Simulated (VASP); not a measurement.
# B3H4NO5 (C2/c) in VASP: further runs, part 2 of 3

VASP 6.6.1.

### Step 3. Electric field gradients, RPBE

INCAR reads:

```
PREC = Accurate
ENCUT = 520
EDIFF = 1E-8
ISMEAR = -1
SIGMA = 0.02
LREAL = Auto
LASPH = True
NELM = 80
ALGO = Normal
ISIF = 2
LWAVE = False
LCHARG = False
GGA = RP
LEFG = True
NBANDS = 128
LUSENCCL = False
```

KPOINTS reads:

```
Automatic mesh
0
Gamma
  4 4 3
  0.5 0.5 0.5
```

POSCAR reads:

```
B3H4NO5
1.0
    4.8818491284     -4.4032878400      0.0000000000
    4.8818491284      4.4032878400      0.0000000000
   -2.1575428370      0.0000000000      8.9797470284
B H N O
12 16 4 20
Direct
    0.7941794800      0.7976872200      0.2673000200
    0.2023127800      0.2058205200      0.2326999800
    0.2058205200      0.2023127800      0.7326999800
    0.7976872200      0.7941794800      0.7673000200
    0.4316838900      0.9222131200      0.3188203600
    0.0777868800      0.5683161100      0.1811796400
    0.5683161100      0.0777868800      0.6811796400
    0.9222131200      0.4316838900      0.8188203600
    0.1131968100      0.0329723200      0.4331365300
    0.9670276800      0.8868031900      0.0668634700
    0.8868031900      0.9670276800      0.5668634700
    0.0329723200      0.1131968100      0.9331365300
    0.6394490000      0.1455764300      0.1092030800
    0.8544235700      0.3605510000      0.3907969200
    0.3605510000      0.8544235700      0.8907969200
    0.1455764300      0.6394490000      0.6092030800
    0.6786386300      0.3091599200      0.9978943600
    0.6908400800      0.3213613700      0.5021056400
    0.3213613700      0.6908400800      0.0021056400
    0.3091599200      0.6786386300      0.4978943600
    0.5040134400      0.3763222100      0.1226128400
    0.6236777900      0.4959865600      0.3773871600
    0.4959865600      0.6236777900      0.8773871600
    0.3763222100      0.5040134400      0.6226128400
    0.4471411500      0.2009514300      0.9749181300
    0.7990485700      0.5528588500      0.5250818700
    0.5528588500      0.7990485700      0.0250818700
    0.2009514300      0.4471411500      0.4749181300
    0.5692788200      0.2622399800      0.0510857000
    0.7377600200      0.4307211800      0.4489143000
    0.4307211800      0.7377600200      0.9489143000
    0.2622399800      0.5692788200      0.5510857000
    0.9091397000      0.9265743400      0.4037448400
    0.0734256600      0.0908603000      0.0962551600
    0.0908603000      0.0734256600      0.5962551600
    0.9265743400      0.9091397000      0.9037448400
    0.7886748700      0.8987948400      0.1371991600
    0.1012051600      0.2113251300      0.3628008400
    0.2113251300      0.1012051600      0.8628008400
    0.8987948400      0.7886748700      0.6371991600
    0.4065404200      0.0939207900      0.2523015200
    0.9060792100      0.5934595800      0.2476984800
    0.5934595800      0.9060792100      0.7476984800
    0.0939207900      0.4065404200      0.7523015200
    0.5910328400      0.7742389400      0.3007218600
    0.2257610600      0.4089671600      0.1992781400
    0.4089671600      0.2257610600      0.6992781400
    0.7742389400      0.5910328400      0.8007218600
    0.2894422600      0.8892491300      0.4053058900
    0.1107508700      0.7105577400      0.0946941100
    0.7105577400      0.1107508700      0.5946941100
    0.8892491300      0.2894422600      0.9053058900
```

Potentials or basis: VASP PAW PBE potentials, release 64 (B, H, N, O).

Launch:

```console
$ cat potpaw_PBE.64/B/POTCAR potpaw_PBE.64/H/POTCAR potpaw_PBE.64/N/POTCAR potpaw_PBE.64/O/POTCAR > POTCAR
$ mpirun -np 1 vasp_std > vasp.out
```

OUTCAR:

```text
PREC = Accurate
   ENCUT = 520
   EDIFF = 1E-8
   ISMEAR = -1
   LREAL = Auto
   LASPH = True
   NELM = 80
   ISIF = 2
   GGA = RP

 ion  position               nearest neighbor table
   1  0.794  0.798  0.267-  45 1.45  42 1.46  37 1.46  33 1.52
   2  0.202  0.206  0.233-  46 1.45  41 1.46  38 1.46  34 1.52
   3  0.206  0.202  0.733-  47 1.45  44 1.46  39 1.46  35 1.52
   4  0.798  0.794  0.767-  48 1.45  43 1.46  40 1.46  36 1.52
   5  0.432  0.922  0.319-  41 1.36  45 1.37  49 1.39
   6  0.078  0.568  0.181-  42 1.36  46 1.37  50 1.39
   7  0.568  0.078  0.681-  43 1.36  47 1.37  51 1.39
   8  0.922  0.432  0.819-  44 1.36  48 1.37  52 1.39
   9  0.113  0.033  0.433-  38 1.42  49 1.45  35 1.51  33 1.54
  10  0.967  0.887  0.067-  37 1.42  50 1.45  36 1.51  34 1.54
  11  0.887  0.967  0.567-  40 1.42  51 1.45  33 1.51  35 1.54
  12  0.033  0.113  0.933-  39 1.42  52 1.45  34 1.51  36 1.54
  13  0.639  0.146  0.109-  29 1.04
[... 2242 lines left out ...]

 Electric field gradients after diagonalization (V/A^2)
 (convention: |V_zz| > |V_xx| > |V_yy|)
----------------------------------------------------------------------
 ion       V_xx      V_yy      V_zz     asymmetry (V_yy - V_xx)/ V_zz
----------------------------------------------------------------------
   1      -5.393    -1.813     7.206       0.497
   2      -5.393    -1.813     7.206       0.497
   3      -5.393    -1.813     7.206       0.497
   4      -5.393    -1.813     7.206       0.497
   5     -18.105   -13.025    31.130       0.163
   6     -18.105   -13.025    31.130       0.163
[... 44 lines left out ...]
  51     -46.688   -37.030    83.718       0.115
  52     -46.688   -37.030    83.718       0.115
----------------------------------------------------------------------

           NMR quadrupolar parameters

 Cq : quadrupolar parameter    Cq=e*Q*V_zz/h
 eta: asymmetry parameters     (V_yy - V_xx)/ V_zz
 Q  : nuclear electric quadrupole moment in mb (millibarn)
----------------------------------------------------------------------
 ion       Cq(MHz)       eta       Q (mb)
----------------------------------------------------------------------
   1       0.017       0.497       1.000
   2       0.017       0.497       1.000
   3       0.017       0.497       1.000
   4       0.017       0.497       1.000
   5       0.075       0.163       1.000
   6       0.075       0.163       1.000
[... 44 lines left out ...]
  51       0.202       0.115       1.000
  52       0.202       0.115       1.000
----------------------------------------------------------------------
```

OSZICAR:

```text
N       E                     dE             d eps       ncg     rms          rms(c)
DAV:   1     0.112344337323E+04    0.11234E+04   -0.10433E+05  4096   0.143E+03
DAV:   2    -0.283145676871E+03   -0.14066E+04   -0.13612E+04  4984   0.339E+02
[... 11 lines left out ...]
DAV:  14    -0.340173855812E+03   -0.65293E-04   -0.13374E-04  4584   0.417E-02    0.118E-02
DAV:  15    -0.340173859558E+03   -0.37455E-05   -0.16701E-05  5432   0.194E-02    0.345E-03
DAV:  16    -0.340173860367E+03   -0.80932E-06   -0.51982E-06  4640   0.838E-03    0.362E-03
DAV:  17    -0.340173860298E+03    0.68860E-07   -0.55898E-07  4976   0.304E-03    0.178E-03
DAV:  18    -0.340173860368E+03   -0.69719E-07   -0.51130E-07  4600   0.270E-03    0.624E-04
DAV:  19    -0.340173860364E+03    0.36343E-08   -0.60786E-08  4736   0.997E-04
   1 F= -.34017386E+03 E0= -.34017386E+03  d E =-.163323E-12
```

stdout:

```text
[vt-gpu-oi-0:12524] opal_ifinit: socket() failed with errno=97
 Offloading initialized ...    1 GPUs detected
 POSCAR found type information on POSCAR B H N O
 POSCAR found :  4 types and      52 ions
 scaLAPACK will be used selectively (only on CPU)
 -----------------------------------------------------------------------------
|                                                                             |
|                                                                             |
|     You enforced a specific xc type in the INCAR file but a different       |
|     I HOPE YOU KNOW WHAT YOU ARE DOING!                                     |
|                                                                             |
 -----------------------------------------------------------------------------

 LDA part: xc-table for (Slater+PW92), standard interpolation
 POSCAR, INCAR and KPOINTS ok, starting setup
 FFT: planning ... GRIDC
 FFT: planning ... GRID_SOFT
 FFT: planning ... GRID
 WAVECAR not read
 entering main loop
ion   1
     0.0000257    -1.0842800     0.7147178    -1.7625301    -4.3053668    -1.7599890
     0.0000354    -1.0842800     0.7147178    -1.7625301    -4.3053668    -1.7599890
     0.0000487    -1.0842800     0.7147178    -1.7625301    -4.3053667    -1.7599890
     0.0000671    -1.0842800     0.7147178    -1.7625300    -4.3053667    -1.7599890
[... 94 lines left out ...]
ion  10
     0.0000257    -2.3614249     0.8224918    -3.2110484    -6.7376679    -2.8792887
     0.0000354    -2.3614249     0.8224918    -3.2110484    -6.7376679    -2.8792887
     0.0000487    -2.3614249     0.822
```

Wall time 6.7 min (1 × NVIDIA H100 80GB with 1 thread of Intel Xeon Platinum 8481C at 2.70GHz (Sapphire Rapids), shared host); peak memory 1.7 GiB.

Results:

```yaml
Free_energy: -340.1739 eV
Pressure: 8.4 GPa
Largest_force: 0.464 eV/Å
Band_gap_on_the_k_mesh: 6.42 eV
Largest_electric_field_gradient_by_atom: B +7.2, +31.1, +9.5 (each value once); H +26.7, +26.0, +32.7, +26.6 (each value once); N +9.6; O -121.7, +90.2, +82.9, +91.6, +83.7 (each value once) V/Å²
```

Forces on the atoms (eV/Å):
```
B    0.076 -0.026 -0.039
B   -0.076 -0.026  0.039
B   -0.076  0.026  0.039
B    0.076  0.026 -0.039
B   -0.021  0.093  0.044
B    0.021  0.093 -0.044
B    0.021 -0.093 -0.044
B   -0.021 -0.093  0.044
B   -0.008 -0.028 -0.018
B    0.008 -0.028  0.018
B    0.008  0.028  0.018
B   -0.008  0.028 -0.018
H   -0.047 -0.111  0.069
H    0.047 -0.111 -0.069
H    0.047  0.111 -0.069
H   -0.047  0.111  0.069
H    0.143 -0.043 -0.064
H   -0.143 -0.043  0.064
H   -0.143  0.043  0.064
H    0.143  0.043 -0.064
H    0.033  0.094  0.059
H   -0.033  0.094 -0.059
H   -0.033 -0.094 -0.059
H    0.033 -0.094  0.059
H   -0.062  0.046 -0.084
H    0.062  0.046  0.084
H    0.062 -0.046  0.084
H   -0.062 -0.046 -0.084
N    0.029  0.070  0.043
N   -0.029  0.070 -0.043
N   -0.029 -0.070 -0.043
N    0.029 -0.070  0.043
O   -0.020  0.047 -0.061
O    0.020  0.047  0.061
O    0.020 -0.047  0.061
O   -0.020 -0.047 -0.061
O   -0.081  0.410 -0.118
O    0.081  0.410  0.118
O    0.081 -0.410  0.118
O   -0.081 -0.410 -0.118
O    0.441 -0.034 -0.138
O   -0.441 -0.034  0.138
O   -0.441  0.034  0.138
O    0.441  0.034 -0.138
O   -0.305 -0.269  0.005
O    0.305 -0.269 -0.005
O    0.305  0.269 -0.005
O   -0.305  0.269  0.005
O   -0.280 -0.293  0.209
O    0.280 -0.293 -0.209
O    0.280  0.293 -0.209
O   -0.280  0.293  0.209
```

Stress tensor (GPa, compression positive):
```
 8.33  0.00 -1.10
 0.00  8.98  0.00
-1.10  0.00  7.80
```

Levels at points of the mesh, in eV from the valence-band top:
```csv
k point,band 92,band 93,band 94,band 95,band 96,band 97,band 98,band 99,band 100,band 101
"(0.12, 0.12, 0.17)",-0.55,-0.44,-0.29,-0.25,-0.03,6.58,7.20,7.24,7.68,8.00
```

Electric field gradients, principal values (V/Å²):
| atom | least | middle | greatest (by size) |
| --- | --- | --- | --- |
| 1 B | -1.813 | -5.393 | 7.206 |
| 2 B | -1.813 | -5.393 | 7.206 |
| 3 B | -1.813 | -5.393 | 7.206 |
| 4 B | -1.813 | -5.393 | 7.206 |
| 5 B | -13.025 | -18.105 | 31.130 |
| 6 B | -13.025 | -18.105 | 31.130 |
| 7 B | -13.025 | -18.105 | 31.130 |
| 8 B | -13.025 | -18.105 | 31.130 |
| 9 B | -1.576 | -7.904 | 9.480 |
| 10 B | -1.576 | -7.904 | 9.480 |
| 11 B | -1.576 | -7.904 | 9.480 |
| 12 B | -1.576 | -7.904 | 9.480 |
| 13 H | -12.958 | -13.768 | 26.726 |
| 14 H | -12.958 | -13.768 | 26.726 |
| 15 H | -12.958 | -13.768 | 26.726 |
| 16 H | -12.958 | -13.768 | 26.726 |
| 17 H | -12.720 | -13.242 | 25.962 |
| 18 H | -12.720 | -13.242 | 25.962 |
| 19 H | -12.720 | -13.242 | 25.962 |
| 20 H | -12.720 | -13.242 | 25.962 |
| 21 H | -15.670 | -17.002 | 32.672 |
| 22 H | -15.670 | -17.002 | 32.672 |
| 23 H | -15.670 | -17.002 | 32.672 |
| 24 H | -15.670 | -17.002 | 32.672 |
| 25 H | -13.152 | -13.486 | 26.638 |
| 26 H | -13.152 | -13.486 | 26.638 |
| 27 H | -13.152 | -13.486 | 26.638 |
| 28 H | -13.152 | -13.486 | 26.638 |
| 29 N | -2.497 | -7.065 | 9.562 |
| 30 N | -2.497 | -7.065 | 9.562 |
| 31 N | -2.497 | -7.065 | 9.562 |
| 32 N | -2.497 | -7.065 | 9.562 |
| 33 O | 48.261 | 73.433 | -121.695 |
| 34 O | 48.261 | 73.433 | -121.695 |
| 35 O | 48.261 | 73.433 | -121.695 |
| 36 O | 48.261 | 73.433 | -121.695 |
| 37 O | -13.949 | -76.263 | 90.212 |
| 38 O | -13.949 | -76.263 | 90.212 |
| 39 O | -13.949 | -76.263 | 90.212 |
| 40 O | -13.949 | -76.263 | 90.212 |
| 41 O | -22.465 | -60.433 | 82.898 |
| 42 O | -22.465 | -60.433 | 82.898 |
| 43 O | -22.465 | -60.433 | 82.898 |
| 44 O | -22.465 | -60.433 | 82.898 |
| 45 O | -24.090 | -67.550 | 91.640 |
| 46 O | -24.090 | -67.550 | 91.640 |
| 47 O | -24.090 | -67.550 | 91.640 |
| 48 O | -24.090 | -67.550 | 91.640 |
| 49 O | -37.030 | -46.688 | 83.718 |
| 50 O | -37.030 | -46.688 | 83.718 |
| 51 O | -37.030 | -46.688 | 83.718 |
| 52 O | -37.030 | -46.688 | 83.718 |

Caveat: the cell stands under pressure; without QUAD_EFG the Cq values of the log hold for a quadrupole moment of 1 mb, not for the nuclei; the PAW data sets were made with another functional, which shifts forces and pressure a little; a shifted mesh leaves out Γ, where band edges can lie. A k mesh can miss the band edges.

(Continued in part 3 of 3.)
